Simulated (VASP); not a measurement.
# HoAuF4 (P6/mmm) in VASP: further runs

The runs below take HoAuF4 through single point, with PBE.

Everything below comes from runs of VASP 6.6.1. Logs are shortened: lines on timing, memory, paths and dates and some standing lists are left out, and cuts for length are marked.

### 1 The cell of the first run

The structure is hexagonal, space group P6/mmm (No. 191). The conventional cell has a = 3.875 Å, b = 3.875 Å, c = 5.964 Å, α = 90.00°, β = 90.00°, γ = 120.00°. Within 3.4 Å of Ho (site symmetry 6/mmm) lie 12 F at 2.55 Å and 2 Au at 2.98 Å. Au (site symmetry 6/mmm) has 12 F at 2.85 Å and 2 Ho at 2.98 Å and 6 Au at 3.87 Å within 3.9 Å. Within 3.0 Å of F (site symmetry 3m) lie 4 F at 2.24 to 2.43 Å and 3 Ho at 2.55 Å and 3 Au at 2.85 Å.

The cell was generated, and may not be a known phase.

### 2 Single point, PBE

File INCAR:

```
PREC = Accurate
ENCUT = 600
EDIFF = 1E-6
ISMEAR = 0
SIGMA = 0.15
LREAL = F
LASPH = T
NELM = 200
ALGO = Normal
ISIF = 2
LWAVE = F
LCHARG = T
GGA = PE
LELF = T
LVHAR = T
NBANDS = 39
GGA_COMPAT = F
LMAXMIX = 6
```

File KPOINTS:

```
regular mesh
0
Gamma
  4 4 2
```

File POSCAR:

```
HoAuF4
1.0
    3.8746465241      0.0000000000      0.0000000000
   -1.9373232620      3.3555423206      0.0000000000
    0.0000000000      0.0000000000      5.9639042034
Ho Au F
1 1 4
Direct
    0.0000000000      0.0000000000      0.0000000000
    0.0000000000      0.0000000000      0.5000000000
    0.3333333333      0.6666666667      0.7963176637
    0.3333333333      0.6666666667      0.2036823363
    0.6666666667      0.3333333333      0.7963176637
    0.6666666667      0.3333333333      0.2036823363
```

Potentials or basis: VASP PAW PBE potentials, release 64 (Ho, Au, F).

On the command line:

```bash
> cat potpaw_PBE.64/Ho/POTCAR potpaw_PBE.64/Au/POTCAR potpaw_PBE.64/F/POTCAR > POTCAR
> mpirun -np 1 vasp_std > vasp.out
```

OUTCAR:

```text
PREC = Accurate
   ENCUT = 600
   EDIFF = 1E-6
   ISMEAR = 0
   LREAL = F
   LASPH = T
   NELM = 200
   ISIF = 2
   GGA = PE

 ion  position               nearest neighbor table
   1  0.000  0.000  0.000-   3 2.55   4 2.55   5 2.55   6 2.55   5 2.55   6 2.55   3 2.55   4 2.55
                             5 2.55   6 2.55   3 2.55   4 2.55   2 2.98   2 2.98
   2  0.000  0.000  0.500-   1 2.98   1 2.98
   3  0.333  0.667  0.796-   1 2.55   1 2.55   1 2.55
   4  0.333  0.667  0.204-   1 2.55   1 2.55   1 2.55
   5  0.667  0.333  0.796-   1 2.55   1 2.55   1 2.55
   6  0.667  0.333  0.204-   1 2.55   1 2.55   1 2.55

  LATTYP: Found a hexagonal cell.
 ALAT       =     3.8746465241
 C/A-ratio  =     1.5392124588

  Lattice vectors:

 A1 = (   3.8746465241,   0.0000000000,   0.0000000000)
 A2 = (  -1.9373232620,   3.3555423206,   0.0000000000)
 A3 = (   0.0000000000,   0.0000000000,   5.9639042034)

Analysis of symmetry for initial positions (statically):
=====================================================================
 Subroutine PRICEL returns:
 Original cell was already a primitive cell.

 Routine SETGRP: Setting up the symmetry group for a
 hexagonal supercell.

 Subroutine GETGRP returns: Found 24 space group operations
 (whereof 24 operations were pure point group operations)
 out of a pool of 24 trial point group operations.

The static configuration has the point symmetry D_6h.

Analysis of symmetry for dynamics (positions and initial velocities):
=====================================================================
 Subroutine PRICEL returns:
 Original cell was already a primitive cell.

 Routine SETGRP: Setting up the symmetry group for a
 hexagonal supercell.

 Subroutine GETGRP returns: Found 24 space group operations
 (whereof 24 operations were pure point group operations)
 out of a pool of 24 trial point group operations.

The dynamic configuration has the point symmetry D_6h.

 Subroutine INISYM returns: Found 24 space group operations
 (whereof 24 operations are pure point group operations),
 and found     1 'primitive' translations

----------------------------------------------------------------------------------------

                                     Primitive cell

  volume of cell :      77.5399

  direct lattice vectors                    reciprocal lattice vectors
     3.874646524  0.000000000  0.000000000     0.258088059  0.149007210  0.000000000
    -1.937323262  3.355542321  0.000000000     0.000000000  0.298014420  0.000000000
     0.000000000  0.000000000  5.963904203     0.000000000  0.000000000  0.167675396

  length of vectors
     3.874646524  3.874646524  5.963904203     0.298014420  0.298014420  0.167675396

  position of ions in fractional coordinates (direct lattice)
     0.000000000  0.000000000  0.000000000
     0.000000000  0.000000000  0.500000000
     0.333333333  0.666666667  0.796317664
     0.333333333  0.666666667  0.203682336
     0.666666667  0.333333333  0.796317664
     0.666666667  0.333333333  0.203682336

  ion indices of the primitive-cell ions
   primitive index   ion index
                 1           1
                 2           2
                 3           3
                 4           4
                 5           5
                 6           6

----------------------------------------------------------------------------------------

 KPOINTS: regular mesh

Automatic generation of k-mesh.
 Grid dimensions read from file:
 generate k-points for:    4    4    2

 Generating k-lattice:

  Cartesian coordinates                     Fractional coordinates (reciprocal lattice)
     0.064522015  0.037251803  0.000000000     0.250000000  0.000000000  0.000000000
     0.000000000  0.074503605  0.000000000     0.000000000  0.250000000  0.000000000
     0.000000000  0.000000000  0.083837698     0.000000000  0.000000000  0.500000000

  Length of vectors
     0.074503605  0.074503605  0.083837698

  Shift w.r.t. Gamma in fractional coordinates (k-lattice)
     0.000000000  0.000000000  0.000000000

 Subroutine IBZKPT returns following result:
 ===========================================

 Found      8 irreducible k-points:

 Following reciprocal coordinates:
            Coordinates               Weight
  0.000000  0.000000  0.000000      1.000000
  0.250000 -0.000000  0.000000      6.000000
  0.500000 -0.000000  0.000000      3.000000
  0.250000  0.250000  0.000000      6.000000
  0.000000  0.000000  0.500000      1.000000
  0.250000 -0.000000  0.500000      6.000000
  0.500000 -0.000000  0.500000      3.000000
  0.250000  0.250000  0.500000      6.000000
   k-points           NKPTS =      8   k-points in BZ     NKDIM =      8   number of bands    NBANDS=     39
   number of dos      NEDOS =    301   number of ions     NIONS =      6
   total plane-waves  NPLWV =  49152
   dimension x,y,z NGX =    32 NGY =   32 NGZ =   48
   dimension x,y,z NGXF=    64 NGYF=   64 NGZF=   96
   ions per type =               1   1   4
   NGX,Y,Z   is equivalent  to a cutoff of  13.73, 13.73, 13.38 a.u.
   NGXF,Y,Z  is equivalent  to a cutoff of  27.46, 27.46, 26.76 a.u.
 SYSTEM =  unknown system
   PREC   = accura    normal or accurate (medium, high low for compatibility)
   ISTART =      0    job   : 0-new  1-cont  2-samecut
   ICHARG =      2    charge: 1-file 2-atom 10-const
   ISPIN  =      1    spin polarized calculation?
   LNONCOLLINEAR =      F non collinear calculations
   LSORBIT =      F    spin-orbit coupling
   LASPH  =      T    aspherical Exc in radial PAW
   ENCUT  =  600.0 eV  44.10 Ry    6.64 a.u.   7.74  7.74 11.91*2*pi/ulx,y,z
   NELM   =    200;   NELMIN=  2; NELMDL= -5     # of ELM steps
   EDIFF  = 0.1E-05   stopping-criterion for ELM
   LREAL  =      F    real-space projection
   EDIFFG = 0.1E-04   stopping-criterion for IOM
   NSW    =      0    number of steps for IOM
   IBRION =     -1    ionic relax: 0-MD 1-quasi-New 2-CG
   NFREE  =      0    steps in history (QN), initial steepest desc. (CG)
   ISIF   =      2    stress and relaxation
   ISYM   =      2    0-nonsym 1-usesym 2-fastsym
   POTIM  = 0.5000    time-step for ionic-motion
   TEBEG  =    0.0;   TEEND  =   0.0 temperature during run
   PSTRESS=    0.0 pullay stress
   NELECT =      60.0000    total number of electrons
   NUPDOWN=      -1.0000    fix difference up-down
   EMIN   =  10.00;   EMAX   =-10.00  energy-range for DOS
   EFERMI =   0.00;   METHOD = LEGACY
   ISMEAR =     0;   SIGMA  =   0.15  broadening in eV -4-tet -1-fermi 0-gaus
   EFERMI_NEDOS =   21; number of points for ismear=-14 and -15
   IALGO  =     38    algorithm
   IMIX   =      4    mixing-type and parameters
     AMIX     =   0.40;   BMIX     =  1.00
     AMIX_MAG =   1.60;   BMIX_MAG =  1.00
  volume/ion in A,a.u.               =      12.92        87.21
  Fermi-wavevector in a.u.,A,eV,Ry     =   1.502969  2.840200 30.734425  2.258917
  Thomas-Fermi vector in A             =   2.614141
   LORBIT       =      0    0 simple, 1 ext, 2 COOP (PROOUT), +10 PAW based schemes
   GGA     = PE    functional components
   LHFCALC =     F    Hartree Fock is set to
   AEXX    =    0.0000 exact exchange contribution
   IVDW    =     0    specifies the selected vdW correction
   LEPSILON=     F    determine dielectric tensor
   LRPA    =     F    only Hartree local field effects (RPA)
 non-spin polarized calculation
 Gauss-broadening in eV      SIGMA  =   0.15
  energy-cutoff  :      600.00
  volume of cell :       77.54
 maximum number of plane-waves:      2621
 NGX is ok and might be reduce to    32
   NGX = 15   NGY = 15   NGZ = 23

 number of electron      60.0000020 magnetization

 Free energy of the ion-electron system (eV)
  ---------------------------------------------------
  ext. energy  EPLUGINS =         0.00000000
  ---------------------------------------------------
  free energy    TOTEN  =       -26.04638471 eV

  energy without entropy =      -25.67554824  energy(sigma->0) =      -25.86096647

 E-fermi :   2.0188     XC(G=0): -11.1357

 val. band max:        2.0176194604   @ k =   0.0000   0.0000   0.5000
 cond. band min:       2.0234893191   @ k =   0.2500  -0.0000   0.0000
 fundamental gap:      0.0058698588
 Fermi energy:         2.0188052159

 k-point     1 :       0.0000    0.0000    0.0000
  band No.  band energies     occupation
      1     -43.8856      2.00000
      2     -20.5070      2.00000
      3     -20.3098      2.00000
      4     -18.7870      2.00000
      5     -18.7870      2.00000
      6     -18.5408      2.00000
[... 31 lines left out ...]
     38      10.1411      0.00000
     39      10.1411      0.00000

 k-point     2 :       0.2500   -0.0000    0.0000
  band No.  band energies     occupation
      1     -43.8792      2.00000
      2     -20.5138      2.00000
      3     -20.1763      2.00000
      4     -18.8882      2.00000
      5     -18.8210      2.00000
      6     -18.5370      2.00000
[... 31 lines left out ...]
     38      10.2490      0.00000
     39      10.6917      0.00000

 k-point     3 :       0.5000   -0.0000    0.0000
  band No.  band energies     occupation
      1     -43.8729      2.00000
      2     -20.6249      2.00000
      3     -19.3886      2.00000
      4     -19.3163      2.00000
      5     -19.2035      2.00000
      6     -18.8546      2.00000
[... 31 lines left out ...]
     38      10.6843      0.00000
     39      10.7633      0.00000

 k-point     4 :       0.2500    0.2500    0.0000
  band No.  band energies     occupation
      1     -43.8729      2.00000
      2     -20.4778      2.00000
      3     -19.7158      2.00000
      4     -19.6023      2.00000
      5     -18.8200      2.00000
      6     -18.7997      2.00000
[... 31 lines left out ...]
     38      10.6516      0.00000
     39      10.7434      0.00000

 k-point     5 :       0.0000    0.0000    0.5000
  band No.  band energies     occupation
      1     -43.8853      2.00000
      2     -20.5403      2.00000
      3     -20.2804      2.00000
      4     -18.7874      2.00000
      5     -18.7874      2.00000
      6     -18.5316      2.00000
[... 31 lines left out ...]
     38       9.8304      0.00000
     39       9.8304      0.00000

 k-point     6 :       0.2500   -0.0000    0.5000
  band No.  band energies     occupation
      1     -43.8790      2.00000
      2     -20.4986      2.00000
      3     -20.2037      2.00000
      4     -18.8764      2.00000
      5     -18.8214      2.00000
      6     -18.5496      2.00000
[... 31 lines left out ...]
     38      10.0427      0.00000
     39      10.8052      0.00000

 k-point     7 :       0.5000   -0.0000    0.5000
  band No.  band energies     occupation
      1     -43.8726      2.00000
      2     -20.6192      2.00000
      3     -19.4018      2.00000
      4     -19.3373      2.00000
      5     -19.1873      2.00000
      6     -18.8550      2.00000
[... 31 lines left out ...]
     38      10.2849      0.00000
     39      10.6850      0.00000

 k-point     8 :       0.2500    0.2500    0.5000
  band No.  band energies     occupation
      1     -43.8726      2.00000
      2     -20.4700      2.00000
      3     -19.7093      2.00000
      4     -19.6219      2.00000
      5     -18.8344      2.00000
      6     -18.8137      2.00000
[... 31 lines left out ...]
     38      10.1212      0.00000
     39      10.5263      0.00000

------------------------ aborting loop because EDIFF is reached ----------------------------------------

  FORCE on cell =-STRESS in cart. coord.  units (eV):
  Direction    XX          YY          ZZ          XY          YZ          ZX
  --------------------------------------------------------------------------------------
  -------------------------------------------------------------------------------------
  Total        0.9452438      0.9452438      0.9431839      0.0000000      0.0000000      0.0000000
  in kB       19.5312016     19.5312016     19.4886390      0.0000000      0.0000000      0.0000000
  external PRESSURE =      19.5170141 kB  Pullay stress =       0.0000000 kB

 VOLUME and BASIS-vectors are now :
 -----------------------------------------------------------------------------
  energy-cutoff  :      600.00
  volume of cell :       77.54
      direct lattice vectors                 reciprocal lattice vectors
     3.874646524  0.000000000  0.000000000     0.258088059  0.149007210  0.000000000
    -1.937323262  3.355542321  0.000000000     0.000000000  0.298014420  0.000000000
     0.000000000  0.000000000  5.963904203     0.000000000  0.000000000  0.167675396

 POSITION                                       TOTAL-FORCE (eV/Angst)
 -----------------------------------------------------------------------------------
      0.00000      0.00000      0.00000         0.000000      0.000000      0.000000
      0.00000      0.00000      2.98195         0.000000      0.000000      0.000000
     -0.00000      2.23703      4.74916        -0.000000      0.000000     -0.198998
     -0.00000      2.23703      1.21474         0.000000      0.000000      0.198998
      1.93732      1.11851      4.74916         0.000000     -0.000000     -0.198998
      1.93732      1.11851      1.21474        -0.000000     -0.000000      0.198998
 -----------------------------------------------------------------------------------
    total drift:                               -0.000000      0.000000     -0.000000

  FREE ENERGIE OF THE ION-ELECTRON SYSTEM (eV)
  ---------------------------------------------------
  free  energy   TOTEN  =       -26.0463847123 eV

  energy  without entropy=      -25.6755482372  energy(sigma->0) =      -25.86096647
```

Run time: 3.7 min. Hardware: 1 thread of Intel Xeon 8481C, shared host; peak memory 0.24 GiB.

Results:

| Item | Value |
| --- | --- |
| Free energy | -26.0464 eV |
| Pressure | 2.0 GPa |
| Largest force | 0.199 eV/Å |
| Band gap on the k mesh | zero (bands 30 and 31 overlap by 0.03 eV) |

Forces on the atoms (eV/Å):
```
Ho   0.000  0.000  0.000
Au   0.000  0.000  0.000
F    0.000  0.000 -0.199
F    0.000  0.000  0.199
F    0.000  0.000 -0.199
F    0.000  0.000  0.199
```

Caveat: the k points lie up to 0.53 Å⁻¹ apart; spin-orbit coupling is left out, which moves the levels of the heavy elements; the run has no spin polarisation; semilocal functionals describe open f shells poorly, which spoils levels, moments and volumes.

(Part 1 of 2 ends here.)
